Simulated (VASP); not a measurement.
# Ni2Ge (P4/mmm) in VASP: single point with PBE

Aim: the single point of Ni2Ge with PBE.

All numbers are computed with VASP 6.6.1; they aren't measurements. Logs are shortened: lines on timing, memory, paths and dates and some standing lists are left out, and cuts for length are marked.

## 1. The cell of the first run

Symmetry: P4/mmm, No. 123, tetragonal system. Conventional cell: a = 2.755 Å, b = 2.755 Å, c = 6.004 Å, α = 90.00°, β = 90.00°, γ = 90.00°. Within 2.1 Å of Ni (site symmetry 4mm) lie 1 Ge at 1.60 Å. Within 2.1 Å of Ge (site symmetry 4/mmm) lie 2 Ni at 1.60 Å.

The cell was generated, and may not be a known phase.

## 2. Single point, PBE, collinear spin, ferromagnetic start

The input, INCAR:

```
ALGO     = Normal         # electronic algorithm
EDIFF    = 1E-6           # SCF threshold, eV
ENCUT    = 690            # plane-wave cutoff, eV
GGA      = PE             # functional
GGA_COMPAT= False        
ISIF     = 2              # what is computed and relaxed
ISMEAR   = 0              # smearing method
ISPIN    = 2              # spin polarisation
LASPH    = True           # aspherical terms in the spheres
LCHARG   = True           # write CHGCAR
LELF     = True           # ELF
LMAXMIX  = 4              # l up to which the mixer works
LORBIT   = 11             # projections on sites
LREAL    = False          # projectors in reciprocal space
LVHAR    = True         
LWAVE    = False          # write WAVECAR
MAGMOM   = 2 2 0          # initial moments
NBANDS   = 36             # bands
NELM     = 200            # most SCF steps
PREC     = Accurate       # precision mode
SIGMA    = 0.1            # smearing width, eV
```

The input, KPOINTS:

```
k-points
0
Gamma
  6 6 4
```

The input, POSCAR:

```
Ni2Ge
1.0
    2.7550083100      0.0000000000      0.0000000000
    0.0000000000      2.7550083100      0.0000000000
    0.0000000000      0.0000000000      6.0040858800
Ni Ge
2 1
Direct
    0.5000000000      0.5000000000      0.2660779600
    0.5000000000      0.5000000000      0.7339220400
    0.5000000000      0.5000000000      0.0000000000
```

Potentials or basis: VASP PAW PBE potentials, release 64 (Ni_sv_GW, Ge_d).

Started as:

```console
$ cat potpaw_PBE.64/Ni_sv_GW/POTCAR potpaw_PBE.64/Ge_d/POTCAR > POTCAR
$ mpirun -np 1 vasp_std > vasp.out
```

OUTCAR:

```text
EDIFF = 1E-6
   ENCUT = 690
   GGA = PE
   ISIF = 2
   ISMEAR = 0
   ISPIN = 2
   LASPH = True
   LORBIT = 11
   LREAL = False
   NELM = 200
   PREC = Accurate

 ion  position               nearest neighbor table
   1  0.500  0.500  0.266-   3 1.60
   2  0.500  0.500  0.734-   3 1.60
   3  0.500  0.500  0.000-   1 1.60   2 1.60

  LATTYP: Found a simple tetragonal cell.
 ALAT       =     2.7550083100
 C/A-ratio  =     2.1793349436

  Lattice vectors:

 A1 = (   2.7550083100,   0.0000000000,   0.0000000000)
 A2 = (   0.0000000000,   2.7550083100,   0.0000000000)
 A3 = (   0.0000000000,   0.0000000000,   6.0040858800)

Analysis of symmetry for initial positions (statically):
=====================================================================
 Subroutine PRICEL returns:
 Original cell was already a primitive cell.

 Routine SETGRP: Setting up the symmetry group for a
 simple tetragonal supercell.

 Subroutine GETGRP returns: Found 16 space group operations
 (whereof 16 operations were pure point group operations)
 out of a pool of 16 trial point group operations.

The static configuration has the point symmetry D_4h.

Analysis of symmetry for dynamics (positions and initial velocities):
=====================================================================
 Subroutine PRICEL returns:
 Original cell was already a primitive cell.

 Routine SETGRP: Setting up the symmetry group for a
 simple tetragonal supercell.

 Subroutine GETGRP returns: Found 16 space group operations
 (whereof 16 operations were pure point group operations)
 out of a pool of 16 trial point group operations.

The dynamic configuration has the point symmetry D_4h.

Analysis of structural, dynamic, and magnetic symmetry:
=====================================================================
 Subroutine PRICEL returns:
 Original cell was already a primitive cell.

 Routine SETGRP: Setting up the symmetry group for a
 simple tetragonal supercell.

 Subroutine GETGRP returns: Found 16 space group operations
 (whereof 16 operations were pure point group operations)
 out of a pool of 16 trial point group operations.

The overall configuration has the point symmetry D_4h.

 Subroutine INISYM returns: Found 16 space group operations
 (whereof 16 operations are pure point group operations),
 and found     1 'primitive' translations

----------------------------------------------------------------------------------------

                                     Primitive cell

  volume of cell :      45.5714

  direct lattice vectors                    reciprocal lattice vectors
     2.755008310  0.000000000  0.000000000     0.362975312  0.000000000  0.000000000
     0.000000000  2.755008310  0.000000000     0.000000000  0.362975312  0.000000000
     0.000000000  0.000000000  6.004085880     0.000000000  0.000000000  0.166553247

  length of vectors
     2.755008310  2.755008310  6.004085880     0.362975312  0.362975312  0.166553247

  position of ions in fractional coordinates (direct lattice)
     0.500000000  0.500000000  0.266077960
     0.500000000  0.500000000  0.733922040
     0.500000000  0.500000000  0.000000000

  ion indices of the primitive-cell ions
   primitive index   ion index
                 1           1
                 2           2
                 3           3

----------------------------------------------------------------------------------------

 KPOINTS: k-points

Automatic generation of k-mesh.
 Grid dimensions read from file:
 generate k-points for:    6    6    4

 Generating k-lattice:

  Cartesian coordinates                     Fractional coordinates (reciprocal lattice)
     0.060495885  0.000000000  0.000000000     0.166666667  0.000000000  0.000000000
     0.000000000  0.060495885  0.000000000     0.000000000  0.166666667  0.000000000
     0.000000000  0.000000000  0.041638312     0.000000000  0.000000000  0.250000000

  Length of vectors
     0.060495885  0.060495885  0.041638312

  Shift w.r.t. Gamma in fractional coordinates (k-lattice)
     0.000000000  0.000000000  0.000000000

 Subroutine IBZKPT returns following result:
 ===========================================

 Found     30 irreducible k-points:

 Following reciprocal coordinates:
            Coordinates               Weight
  0.000000  0.000000  0.000000      1.000000
  0.166667  0.000000  0.000000      4.000000
  0.333333  0.000000  0.000000      4.000000
  0.500000  0.000000  0.000000      2.000000
  0.166667  0.166667  0.000000      4.000000
  0.333333  0.166667  0.000000      8.000000
[... 16 lines left out ...]
  0.333333  0.000000  0.500000      4.000000
  0.500000  0.000000  0.500000      2.000000
 [... further k-points ...]
   k-points           NKPTS =     30   k-points in BZ     NKDIM =     30   number of bands    NBANDS=     36
   number of dos      NEDOS =    301   number of ions     NIONS =      3
   total plane-waves  NPLWV =  31104
   dimension x,y,z NGX =    24 NGY =   24 NGZ =   54
   dimension x,y,z NGXF=    48 NGYF=   48 NGZF=  108
   ions per type =               2   1
   NGX,Y,Z   is equivalent  to a cutoff of  14.48, 14.48, 14.95 a.u.
   NGXF,Y,Z  is equivalent  to a cutoff of  28.96, 28.96, 29.90 a.u.
 SYSTEM =  unknown system
   PREC   = accura    normal or accurate (medium, high low for compatibility)
   ISTART =      0    job   : 0-new  1-cont  2-samecut
   ICHARG =      2    charge: 1-file 2-atom 10-const
   ISPIN  =      2    spin polarized calculation?
   LNONCOLLINEAR =      F non collinear calculations
   LSORBIT =      F    spin-orbit coupling
   LASPH  =      T    aspherical Exc in radial PAW
   ENCUT  =  690.0 eV  50.71 Ry    7.12 a.u.   5.90  5.90 12.86*2*pi/ulx,y,z
   NELM   =    200;   NELMIN=  2; NELMDL= -5     # of ELM steps
   EDIFF  = 0.1E-05   stopping-criterion for ELM
   LREAL  =      F    real-space projection
   EDIFFG = 0.1E-04   stopping-criterion for IOM
   NSW    =      0    number of steps for IOM
   IBRION =     -1    ionic relax: 0-MD 1-quasi-New 2-CG
   NFREE  =      0    steps in history (QN), initial steepest desc. (CG)
   ISIF   =      2    stress and relaxation
   ISYM   =      2    0-nonsym 1-usesym 2-fastsym
   POTIM  = 0.5000    time-step for ionic-motion
   TEBEG  =    0.0;   TEEND  =   0.0 temperature during run
   PSTRESS=    0.0 pullay stress
   NELECT =      50.0000    total number of electrons
   NUPDOWN=      -1.0000    fix difference up-down
   EMIN   =  10.00;   EMAX   =-10.00  energy-range for DOS
   EFERMI =   0.00;   METHOD = LEGACY
   ISMEAR =     0;   SIGMA  =   0.10  broadening in eV -4-tet -1-fermi 0-gaus
   EFERMI_NEDOS =   21; number of points for ismear=-14 and -15
   IALGO  =     38    algorithm
   IMIX   =      4    mixing-type and parameters
     AMIX     =   0.40;   BMIX     =  1.00
     AMIX_MAG =   1.60;   BMIX_MAG =  1.00
  volume/ion in A,a.u.               =      15.19       102.51
  Fermi-wavevector in a.u.,A,eV,Ry     =   1.688498  3.190799 38.790564  2.851026
  Thomas-Fermi vector in A             =   2.770794
   LORBIT       =     11    0 simple, 1 ext, 2 COOP (PROOUT), +10 PAW based schemes
   GGA     = PE    functional components
   LHFCALC =     F    Hartree Fock is set to
   AEXX    =    0.0000 exact exchange contribution
   IVDW    =     0    specifies the selected vdW correction
   LEPSILON=     F    determine dielectric tensor
   LRPA    =     F    only Hartree local field effects (RPA)
 spin polarized calculation
 Gauss-broadening in eV      SIGMA  =   0.10
  energy-cutoff  :      690.00
  volume of cell :       45.57
 maximum number of plane-waves:      1908
 NGX is ok and might be reduce to    24
   NGX = 11   NGY = 11   NGZ = 25

 number of electron      50.0000015 magnetization      -0.0134082

 number of electron      50.0000015 magnetization       0.0007368

 Free energy of the ion-electron system (eV)
  ---------------------------------------------------
  ext. energy  EPLUGINS =         0.00000000
  ---------------------------------------------------
  free energy    TOTEN  =        -3.71688985 eV

  energy without entropy =       -3.70306850  energy(sigma->0) =       -3.70997917

 E-fermi :   5.6583     XC(G=0): -11.5488

 val. band max:        5.6451356114   @ k =   0.3333   0.3333   0.2500
 cond. band min:       5.6594428055   @ k =   0.5000   0.3333   0.2500
 fundamental gap:      0.0143071941
 Fermi energy:         5.6583232377

 spin component 1

 k-point     1 :       0.0000    0.0000    0.0000
  band No.  band energies     occupation
      1     -97.4191      1.00000
      2     -97.4073      1.00000
      3     -58.7070      1.00000
      4     -58.6266      1.00000
      5     -57.4689      1.00000
      6     -57.4689      1.00000
[... 28 lines left out ...]
     35      22.5552      0.00000
     36      22.8178      0.00000

 k-point     2 :       0.1667    0.0000    0.0000
  band No.  band energies     occupation
      1     -97.4186      1.00000
      2     -97.4065      1.00000
      3     -58.7062      1.00000
      4     -58.6258      1.00000
      5     -57.4780      1.00000
      6     -57.4755      1.00000
[... 28 lines left out ...]
     35      23.0215      0.00000
     36      23.1739      0.00000
[... 817 lines left out ...]
     35      24.0788      0.00000
     36      24.1907      0.00000

 k-point    24 :       0.5000    0.0000    0.5000
  band No.  band energies     occupation
      1     -97.4159      1.00000
      2     -97.4056      1.00000
      3     -58.6903      1.00000
      4     -58.6370      1.00000
      5     -57.5070      1.00000
      6     -57.5024      1.00000
[... 28 lines left out ...]
     35      22.7154      0.00000
     36      23.6672      0.00000

 [... further k-points ...]

 spin component 2

 k-point     1 :       0.0000    0.0000    0.0000
  band No.  band energies     occupation
      1     -97.4190      1.00000
      2     -97.4072      1.00000
      3     -58.7069      1.00000
      4     -58.6265      1.00000
      5     -57.4688      1.00000
      6     -57.4688      1.00000
[... 28 lines left out ...]
     35      22.5542      0.00000
     36      22.6512      0.00000

 k-point     2 :       0.1667    0.0000    0.0000
  band No.  band energies     occupation
      1     -97.4185      1.00000
      2     -97.4064      1.00000
      3     -58.7061      1.00000
      4     -58.6257      1.00000
      5     -57.4779      1.00000
      6     -57.4754      1.00000
[... 28 lines left out ...]
     35      23.0121      0.00000
     36      23.1476      0.00000
[... 817 lines left out ...]
     35      24.0843      0.00000
     36      24.1949      0.00000

 k-point    24 :       0.5000    0.0000    0.5000
  band No.  band energies     occupation
      1     -97.4158      1.00000
      2     -97.4055      1.00000
      3     -58.6902      1.00000
      4     -58.6369      1.00000
      5     -57.5069      1.00000
      6     -57.5022      1.00000
[... 28 lines left out ...]
     35      22.7156      0.00000
     36      23.6741      0.00000

 [... further k-points ...]
[... 5 lines left out ...]
  --------------------------------------------------------------------------------------
  -------------------------------------------------------------------------------------
  Total       -1.7418433     -1.7418433     91.9378339      0.0000000      0.0000000      0.0000000
  in kB      -61.2388374    -61.2388374   3232.3034663      0.0000000      0.0000000      0.0000000
  external PRESSURE =    1036.6085972 kB  Pullay stress =       0.0000000 kB

 VOLUME and BASIS-vectors are now :
 -----------------------------------------------------------------------------
  energy-cutoff  :      690.00
  volume of cell :       45.57
      direct lattice vectors                 reciprocal lattice vectors
     2.755008310  0.000000000  0.000000000     0.362975312  0.000000000  0.000000000
     0.000000000  2.755008310  0.000000000     0.000000000  0.362975312  0.000000000
     0.000000000  0.000000000  6.004085880     0.000000000  0.000000000  0.166553247

 POSITION                                       TOTAL-FORCE (eV/Angst)
 -----------------------------------------------------------------------------------
      1.37750      1.37750      1.59755         0.000000     -0.000000     29.551870
      1.37750      1.37750      4.40653         0.000000      0.000000    -29.551870
      1.37750      1.37750      0.00000        -0.000000     -0.000000      0.000000
 -----------------------------------------------------------------------------------
    total drift:                                0.000000     -0.000000     -0.000000

  FREE ENERGIE OF THE ION-ELECTRON SYSTEM (eV)
  ---------------------------------------------------
  free  energy   TOTEN  =        -3.7168898501 eV

  energy  without entropy=       -3.7030684990  energy(sigma->0) =       -3.70997917

 total charge

# of ion       s       p       d       f       tot
--------------------------------------------------
    1        2.299   6.292   8.180   0.033  16.804
    2        2.299   6.292   8.180   0.033  16.804
    3        1.372   1.705  10.673   0.000  13.750
--------------------------------------------------
tot          5.970  14.288  27.033   0.066  47.357

 magnetization (x)

# of ion       s       p       d       f       tot
--------------------------------------------------
    1        0.000   0.000   0.000  -0.000   0.000
    2        0.000   0.000   0.000  -0.000   0.000
    3        0.000   0.000   0.000   0.000   0.000
--------------------------------------------------
tot          0.000   0.000   0.000  -0.000   0.000
```

It took 4.5 min on 1 thread of Intel Xeon Platinum 8259CL at 2.50GHz (Skylake/Cascade Lake), shared host; peak memory 0.28 GiB.

Results:

- Free energy: -3.7169 eV
- Pressure: 103.7 GPa
- Largest force: 29.552 eV/Å
- Band gap on the k mesh: zero (filled and empty bands overlap)
- Net moment: 0.00 μB per cell
- Valence electrons inside the program's atomic spheres: Ni 16.80; Ge 13.75

Forces in eV/Å, atoms in the order of the input:
```
Ni    0.000   0.000  29.552
Ni    0.000   0.000 -29.552
Ge    0.000   0.000   0.000
```

Caveat: the k points lie up to 0.38 Å⁻¹ apart, too coarse for converged energies and pressures of a metal; atoms lie so close that the PAW spheres overlap strongly, which falsifies energies and pressures; the moments typed at the start vanished in this run; forces of over 1 eV/Å act on the atoms, so gaps and moduli don't describe the material at rest.
